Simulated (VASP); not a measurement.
Input of a VASP 6.6.1 run:

The input INCAR:

```
SYSTEM = LiReH6
PREC     = Accurate       ! precision mode
ENCUT    = 750            ! plane-wave cutoff, eV
EDIFF    = 1E-6           ! SCF threshold, eV
ISMEAR   = 0              ! smearing method
SIGMA    = 0.1            ! smearing width, eV
LREAL    = .False.        ! projectors in reciprocal space
LASPH    = .True.         ! aspherical terms in the spheres
NELM     = 200            ! most SCF steps
ALGO     = Normal         ! electronic algorithm
ISIF     = 2              ! what is computed and relaxed
LWAVE    = .False.        ! write WAVECAR
LCHARG   = .False.        ! write CHGCAR
ISPIN    = 2              ! spin polarisation
MAGMOM   = 0 1 0 0 0 0 0 0 ! initial moments
LORBIT   = 11             ! projections on sites
LMAXMIX  = 4              ! l up to which the mixer works
GGA      = PE             ! functional
NBANDS   = 22             ! bands
GGA_COMPAT= .False.
```

Contents of KPOINTS:

```
regular mesh
0
Gamma
  6 6 6
  0 0 0
```

File POSCAR:

```
LiReH6
1.0
    3.5325345463      0.0000000000      0.0000000000
    0.0000000000      3.5325345463      0.0000000000
    0.0000000000      0.0000000000      3.5325345463
Li Re H
1 1 6
Direct
    0.5000000000      0.5000000000      0.5000000000
    0.0000000000      0.0000000000      0.0000000000
    0.0000000000      0.5000000000      0.7829110976
    0.5000000000      0.2170889024      0.0000000000
    0.7829110976      0.0000000000      0.5000000000
    0.0000000000      0.5000000000      0.2170889024
    0.5000000000      0.7829110976      0.0000000000
    0.2170889024      0.0000000000      0.5000000000
```

Potentials or basis: VASP PAW PBE potentials, release 64 (Li_sv, Re, H).

Launch:

```bash
$ cat potpaw_PBE.64/Li_sv/POTCAR potpaw_PBE.64/Re/POTCAR potpaw_PBE.64/H/POTCAR > POTCAR
$ mpirun -np 1 vasp_std > vasp.out
```

Problem. What does it give for the largest force?

Solution. 0.017 eV/Å.

Problem. Predict the pressure.

Solution. 0.8 GPa.

Problem. Estimate the net moment.

Solution. 0.00 μB per cell.

Forces on the atoms (eV/Å):
```
Li   0.000  0.000  0.000
Re   0.000  0.000  0.000
H    0.000  0.000 -0.017
H    0.000  0.017  0.000
H   -0.017  0.000  0.000
H    0.000  0.000  0.017
H    0.000 -0.017  0.000
H    0.017  0.000  0.000
```

Cost: the PBE single point behind this (8 atoms in its input) took 84 s of wall time on one MPI rank of Intel Xeon 8481C. The host was shared with other jobs, which can slow a run.
